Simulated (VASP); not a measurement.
# Ni (P6_3/mmc) in VASP: a series of runs

Runs on Ni. Level: PBE. Tasks: single point.

Everything below comes from runs of VASP 6.6.1. Logs are shortened: lines on timing, memory, paths and dates and some standing lists are left out, and cuts for length are marked.

## (1) The cell of the first run

The structure is hexagonal, space group P6_3/mmc (No. 194). Conventional cell: a = 2.466 Å, b = 2.466 Å, c = 3.991 Å, α = 90.00°, β = 90.00°, γ = 120.00°. Within 3.2 Å of Ni (site symmetry -6m2) lie 12 Ni at 2.45 to 2.47 Å.

## (2) Single point, PBE, collinear spin, ferromagnetic start

INCAR

```
SYSTEM = Ni
  PREC = Accurate
  ENCUT = 520
  EDIFF = 1E-6
  ISMEAR = 0
  SIGMA = 0.1
  LREAL = .FALSE.
  LASPH = .TRUE.
  NELM = 150
  ALGO = Fast
  ISIF = 2
  LWAVE = .FALSE.
  LCHARG = .TRUE.
  ISPIN = 2
  MAGMOM = 2 2
  LORBIT = 11
  LMAXMIX = 4
  GGA = PE
  LELF = .TRUE.
  LVHAR = .TRUE.
  NBANDS = 21
```

KPOINTS

```
Automatic mesh
0
G
  12 12 4
  0 0 0
```

POSCAR

```
Ni
1.0
    2.4658123606      0.0000000000      0.0000000000
   -1.2329061803      2.1354561452      0.0000000000
    0.0000000000      0.0000000000      3.9905246674
Ni
2
Direct
    0.3333333333      0.6666666667      0.2500000000
    0.6666666667      0.3333333333      0.7500000000
```

Potentials or basis: VASP PAW PBE potentials, release 64 (Ni).

Run with:

```
$ cat potpaw_PBE.64/Ni/POTCAR > POTCAR
$ mpirun -np 1 vasp_std > vasp.out
```

OUTCAR:

```text
SYSTEM = Ni
   PREC = Accurate
   ENCUT = 520
   EDIFF = 1E-6
   ISMEAR = 0
   LREAL = .FALSE.
   LASPH = .TRUE.
   NELM = 150
   ISIF = 2
   ISPIN = 2
   LORBIT = 11
   GGA = PE

 ion  position               nearest neighbor table
   1  0.333  0.667  0.250-   2 2.45   2 2.45   2 2.45   2 2.45   2 2.45   2 2.45
   2  0.667  0.333  0.750-   1 2.45   1 2.45   1 2.45   1 2.45   1 2.45   1 2.45

  LATTYP: Found a hexagonal cell.
 ALAT       =     2.4658123606
 C/A-ratio  =     1.6183407672

  Lattice vectors:

 A1 = (   2.4658123606,   0.0000000000,   0.0000000000)
 A2 = (  -1.2329061803,   2.1354561452,   0.0000000000)
 A3 = (   0.0000000000,   0.0000000000,   3.9905246674)

Analysis of symmetry for initial positions (statically):
=====================================================================
 Subroutine PRICEL returns:
 Original cell was already a primitive cell.

 Routine SETGRP: Setting up the symmetry group for a
 hexagonal supercell.

 Subroutine GETGRP returns: Found 24 space group operations
 (whereof 12 operations were pure point group operations)
 out of a pool of 24 trial point group operations.

The static configuration has the point symmetry D_3d.
 The point group associated with its full space group is D_6h.

Analysis of symmetry for dynamics (positions and initial velocities):
=====================================================================
 Subroutine PRICEL returns:
 Original cell was already a primitive cell.

 Routine SETGRP: Setting up the symmetry group for a
 hexagonal supercell.

 Subroutine GETGRP returns: Found 24 space group operations
 (whereof 12 operations were pure point group operations)
 out of a pool of 24 trial point group operations.

The dynamic configuration has the point symmetry D_3d.
 The point group associated with its full space group is D_6h.

Analysis of structural, dynamic, and magnetic symmetry:
=====================================================================
 Subroutine PRICEL returns:
 Original cell was already a primitive cell.

 Routine SETGRP: Setting up the symmetry group for a
 hexagonal supercell.

 Subroutine GETGRP returns: Found 24 space group operations
 (whereof 12 operations were pure point group operations)
 out of a pool of 24 trial point group operations.

The overall configuration has the point symmetry D_3d.
 The point group associated with its full space group is D_6h.

 Subroutine INISYM returns: Found 24 space group operations
 (whereof 12 operations are pure point group operations),
 and found     1 'primitive' translations

----------------------------------------------------------------------------------------

                                     Primitive cell

  volume of cell :      21.0126

  direct lattice vectors                    reciprocal lattice vectors
     2.465812361  0.000000000  0.000000000     0.405545862  0.234142013  0.000000000
    -1.232906180  2.135456145  0.000000000     0.000000000  0.468284026  0.000000000
     0.000000000  0.000000000  3.990524667     0.000000000  0.000000000  0.250593614

  length of vectors
     2.465812361  2.465812361  3.990524667     0.468284026  0.468284026  0.250593614

  position of ions in fractional coordinates (direct lattice)
     0.333333333  0.666666667  0.250000000
     0.666666667  0.333333333  0.750000000

  ion indices of the primitive-cell ions
   primitive index   ion index
                 1           1
                 2           2

----------------------------------------------------------------------------------------

 KPOINTS: Automatic mesh

Automatic generation of k-mesh.
 Grid dimensions read from file:
 generate k-points for:   12   12    4

 Generating k-lattice:

  Cartesian coordinates                     Fractional coordinates (reciprocal lattice)
     0.033795489  0.019511834  0.000000000     0.083333333  0.000000000  0.000000000
     0.000000000  0.039023669  0.000000000     0.000000000  0.083333333  0.000000000
     0.000000000  0.000000000  0.062648404     0.000000000  0.000000000  0.250000000

  Length of vectors
     0.039023669  0.039023669  0.062648404

  Shift w.r.t. Gamma in fractional coordinates (k-lattice)
     0.000000000  0.000000000  0.000000000

 Subroutine IBZKPT returns following result:
 ===========================================

 Found     57 irreducible k-points:

 Following reciprocal coordinates:
            Coordinates               Weight
  0.000000  0.000000  0.000000      1.000000
  0.083333  0.000000  0.000000      6.000000
  0.166667  0.000000  0.000000      6.000000
  0.250000  0.000000  0.000000      6.000000
  0.333333  0.000000  0.000000      6.000000
  0.416667  0.000000  0.000000      6.000000
[... 16 lines left out ...]
  0.250000  0.000000  0.250000     12.000000
  0.333333  0.000000  0.250000     12.000000
 [... further k-points ...]
   k-points           NKPTS =     57   k-points in BZ     NKDIM =     57   number of bands    NBANDS=     21
   number of dos      NEDOS =    301   number of ions     NIONS =      2
   total plane-waves  NPLWV =   9720
   dimension x,y,z NGX =    18 NGY =   18 NGZ =   30
   dimension x,y,z NGXF=    36 NGYF=   36 NGZF=   60
   ions per type =               2
   NGX,Y,Z   is equivalent  to a cutoff of  12.14, 12.14, 12.50 a.u.
   NGXF,Y,Z  is equivalent  to a cutoff of  24.27, 24.27, 25.00 a.u.
 SYSTEM =  Ni
   PREC   = accura    normal or accurate (medium, high low for compatibility)
   ISTART =      0    job   : 0-new  1-cont  2-samecut
   ICHARG =      2    charge: 1-file 2-atom 10-const
   ISPIN  =      2    spin polarized calculation?
   LNONCOLLINEAR =      F non collinear calculations
   LSORBIT =      F    spin-orbit coupling
   LASPH  =      T    aspherical Exc in radial PAW
   ENCUT  =  520.0 eV  38.22 Ry    6.18 a.u.   4.58  4.58  7.42*2*pi/ulx,y,z
   NELM   =    150;   NELMIN=  2; NELMDL= -5     # of ELM steps
   EDIFF  = 0.1E-05   stopping-criterion for ELM
   LREAL  =      F    real-space projection
   EDIFFG = 0.1E-04   stopping-criterion for IOM
   NSW    =      0    number of steps for IOM
   IBRION =     -1    ionic relax: 0-MD 1-quasi-New 2-CG
   NFREE  =      0    steps in history (QN), initial steepest desc. (CG)
   ISIF   =      2    stress and relaxation
   ISYM   =      2    0-nonsym 1-usesym 2-fastsym
   POTIM  = 0.5000    time-step for ionic-motion
   TEBEG  =    0.0;   TEEND  =   0.0 temperature during run
   PSTRESS=    0.0 pullay stress
   NELECT =      20.0000    total number of electrons
   NUPDOWN=      -1.0000    fix difference up-down
   EMIN   =  10.00;   EMAX   =-10.00  energy-range for DOS
   EFERMI =   0.00;   METHOD = LEGACY
   ISMEAR =     0;   SIGMA  =   0.10  broadening in eV -4-tet -1-fermi 0-gaus
   EFERMI_NEDOS =   21; number of points for ismear=-14 and -15
   IALGO  =     68    algorithm
   IMIX   =      4    mixing-type and parameters
     AMIX     =   0.40;   BMIX     =  1.00
     AMIX_MAG =   1.60;   BMIX_MAG =  1.00
  volume/ion in A,a.u.               =      10.51        70.90
  Fermi-wavevector in a.u.,A,eV,Ry     =   1.610366  3.043151 35.283700  2.593279
  Thomas-Fermi vector in A             =   2.705928
   LORBIT       =     11    0 simple, 1 ext, 2 COOP (PROOUT), +10 PAW based schemes
   GGA     = PE    functional components
   LHFCALC =     F    Hartree Fock is set to
   AEXX    =    0.0000 exact exchange contribution
   IVDW    =     0    specifies the selected vdW correction
   LEPSILON=     F    determine dielectric tensor
   LRPA    =     F    only Hartree local field effects (RPA)
 spin polarized calculation
 RMM-DIIS sequential band-by-band and
 Gauss-broadening in eV      SIGMA  =   0.10
  energy-cutoff  :      520.00
  volume of cell :       21.01
 maximum number of plane-waves:       580
   NGX =  9   NGY =  9   NGZ = 15

 number of electron      19.9999995 magnetization       1.3996182

 Free energy of the ion-electron system (eV)
  ---------------------------------------------------
  ext. energy  EPLUGINS =         0.00000000
  ---------------------------------------------------
  free energy    TOTEN  =       -10.88209311 eV

  energy without entropy =      -10.86317818  energy(sigma->0) =      -10.87263565

 E-fermi :   9.9262     XC(G=0): -13.4640

 val. band max:        9.9173135709   @ k =   0.3333   0.3333   0.0000
 cond. band min:       9.9280643140   @ k =   0.1667   0.0833   0.2500
 fundamental gap:      0.0107507431
 Fermi energy:         9.9262335603

 spin component 1

 k-point     1 :       0.0000    0.0000    0.0000
  band No.  band energies     occupation
      1       0.6142      1.00000
      2       4.8496      1.00000
      3       7.3765      1.00000
      4       7.4306      1.00000
      5       7.4306      1.00000
      6       7.7253      1.00000
[... 13 lines left out ...]
     20      36.1798      0.00000
     21      41.3280      0.00000
[... 529 lines left out ...]
 k-point    24 :       0.3333    0.0000    0.2500
  band No.  band energies     occupation
      1       4.2309      1.00000
      2       5.5950      1.00000
      3       6.0543      1.00000
      4       6.6969      1.00000
      5       7.4210      1.00000
      6       7.6517      1.00000
[... 13 lines left out ...]
     20      33.4699      0.00000
     21      36.8944      0.00000

 [... further k-points ...]

 spin component 2

 k-point     1 :       0.0000    0.0000    0.0000
  band No.  band energies     occupation
      1       0.6008      1.00000
      2       5.2942      1.00000
      3       8.1399      1.00000
      4       8.1613      1.00000
      5       8.1613      1.00000
      6       8.4775      1.00000
[... 13 lines left out ...]
     20      36.2608      0.00000
     21      41.2788      0.00000
[... 529 lines left out ...]
 k-point    24 :       0.3333    0.0000    0.2500
  band No.  band energies     occupation
      1       4.3615      1.00000
      2       6.0434      1.00000
      3       6.6226      1.00000
      4       7.3131      1.00000
      5       8.0789      1.00000
      6       8.3762      1.00000
[... 13 lines left out ...]
     20      33.5749      0.00000
     21      36.9894      0.00000

 [... further k-points ...]
[... 5 lines left out ...]
  --------------------------------------------------------------------------------------
  -------------------------------------------------------------------------------------
  Total        1.0170769      1.0170769      1.3963968     -0.0000000     -0.0000000      0.0000000
  in kB       77.5503343     77.5503342    106.4728164     -0.0000000     -0.0000000      0.0000000
  external PRESSURE =      87.1911616 kB  Pullay stress =       0.0000000 kB

 VOLUME and BASIS-vectors are now :
 -----------------------------------------------------------------------------
  energy-cutoff  :      520.00
  volume of cell :       21.01
      direct lattice vectors                 reciprocal lattice vectors
     2.465812361  0.000000000  0.000000000     0.405545862  0.234142013  0.000000000
    -1.232906180  2.135456145  0.000000000     0.000000000  0.468284026  0.000000000
     0.000000000  0.000000000  3.990524667     0.000000000  0.000000000  0.250593614

 POSITION                                       TOTAL-FORCE (eV/Angst)
 -----------------------------------------------------------------------------------
     -0.00000      1.42364      0.99763         0.000000      0.000000      0.000000
      1.23291      0.71182      2.99289        -0.000000     -0.000000      0.000000
 -----------------------------------------------------------------------------------
    total drift:                                0.000000      0.000000     -0.000000

  FREE ENERGIE OF THE ION-ELECTRON SYSTEM (eV)
  ---------------------------------------------------
  free  energy   TOTEN  =       -10.8820931103 eV

  energy  without entropy=      -10.8631781822  energy(sigma->0) =      -10.87263565

 total charge

# of ion       s       p       d       tot
------------------------------------------
    1        0.514   0.532   8.328   9.374
    2        0.514   0.532   8.328   9.374
--------------------------------------------------
tot          1.028   1.064  16.655  18.747

 magnetization (x)

# of ion       s       p       d       tot
------------------------------------------
    1       -0.002  -0.023   0.732   0.707
    2       -0.002  -0.023   0.732   0.707
--------------------------------------------------
tot         -0.004  -0.046   1.464   1.414
```

Run time: 21 s. Hardware: 1 thread of Intel Xeon 6975P-C (Granite Rapids), shared host; peak memory 0.15 GiB.

What came out:

* Free energy: -10.8821 eV
* Pressure: 8.7 GPa
* Net moment: 1.40 μB per cell
* Site moments: Ni +0.71 μB
* Valence electrons inside the program's atomic spheres: Ni 9.37

Levels at points of the mesh, in eV from the Fermi level:
Spin up:
```
           k point  band 8  band 9  band 10  band 11  band 12  band 13  band 14  band 15
(0.00, 0.00, 0.00)   -1.86   -1.86    -0.82    -0.82    -0.32     5.99    22.70    24.73
(0.50, 0.00, 0.00)   -0.72   -0.61    -0.58     1.11     3.05     9.56    10.18    12.67
(0.00, 0.00, 0.50)   -2.56   -1.12    -1.12    -1.12    -1.12    14.97    14.97    23.45
(0.50, 0.00, 0.50)   -1.11   -0.63    -0.63     1.40     1.40     6.94     6.94    18.45
```
Spin down:
```csv
k point,band 7,band 8,band 9,band 10,band 11,band 12,band 13,band 14
"(0.00, 0.00, 0.00)",-1.45,-1.10,-1.10,-0.36,-0.02,-0.02,6.43,22.57
"(0.50, 0.00, 0.00)",-1.42,0.12,0.20,0.26,1.64,3.47,9.71,10.32
"(0.00, 0.00, 0.50)",-1.83,-1.83,-0.32,-0.32,-0.32,-0.32,15.13,15.13
"(0.50, 0.00, 0.50)",-0.45,-0.45,0.21,0.21,1.60,1.60,7.32,7.32
```

Caveat: the k points lie up to 0.39 Å⁻¹ apart.

(Continued in part 2 of 2.)
